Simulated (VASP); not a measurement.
Input of a VASP 6.6.1 run:

File INCAR:

```
SYSTEM = Te2Mo2Pt
ALGO     = Normal         ! electronic algorithm
EDIFF    = 1E-6           ! SCF threshold, eV
ENCUT    = 500            ! plane-wave cutoff, eV
GGA      = PE             ! functional
GGA_COMPAT= .False.      
ISIF     = 2              ! what is computed and relaxed
ISMEAR   = 0              ! smearing method
LASPH    = .True.         ! aspherical terms in the spheres
LCHARG   = .False.        ! write CHGCAR
LREAL    = .False.        ! projectors in reciprocal space
LWAVE    = .False.        ! write WAVECAR
NBANDS   = 33             ! bands
NELM     = 120            ! most SCF steps
PREC     = Accurate       ! precision mode
SIGMA    = 0.2            ! smearing width, eV
```

File KPOINTS:

```
k-points
0
Gamma
  4 4 2
  0 0 0
```

POSCAR

```
Te2Mo2Pt
1.0
    4.0917247739      0.0000000026      0.0000000000
   -2.0458623892      3.5435375982      0.0000000000
    0.0000000000      0.0000000000      9.0519437264
Te Mo Pt
2 2 1
Direct
    0.6666666667      0.3333333333      0.8039843067
    0.6666666667      0.3333333333      0.1960156933
    0.0000000000      0.0000000000      0.3639395569
    0.0000000000      0.0000000000      0.6360604431
    0.6666666667      0.3333333333      0.5000000000
```

Potentials or basis: VASP PAW PBE potentials, release 64 (Te, Mo_sv, Pt).

Launch:

```sh
$ cat potpaw_PBE.64/Te/POTCAR potpaw_PBE.64/Mo_sv/POTCAR potpaw_PBE.64/Pt/POTCAR > POTCAR
$ mpirun -np 1 vasp_std > vasp.out
```

Problem. Estimate the band gap on the k mesh.

Solution. Zero (bands 25 and 26 overlap by 0.73 eV).

Problem. What does it give for the pressure?

Solution. -0.3 GPa.

Problem. Estimate the largest force.

Solution. 0.039 eV/Å.

Stress tensor (GPa, compression positive):
```
-0.35  0.00  0.00
 0.00 -0.35  0.00
 0.00  0.00 -0.19
```

Caveat: the k points lie up to 0.44 Å⁻¹ apart, too coarse for converged energies and pressures of a metal; spin-orbit coupling is left out, which moves the levels of the heavy elements; this functional lacks dispersion, which binds layers or chains, so the pressure and a relaxed spacing across them are unreliable.

The PBE single point behind this (5 atoms in its input) took 72 s of wall time on one MPI rank of Intel Xeon 8481C. The host was shared, so the time is rough.
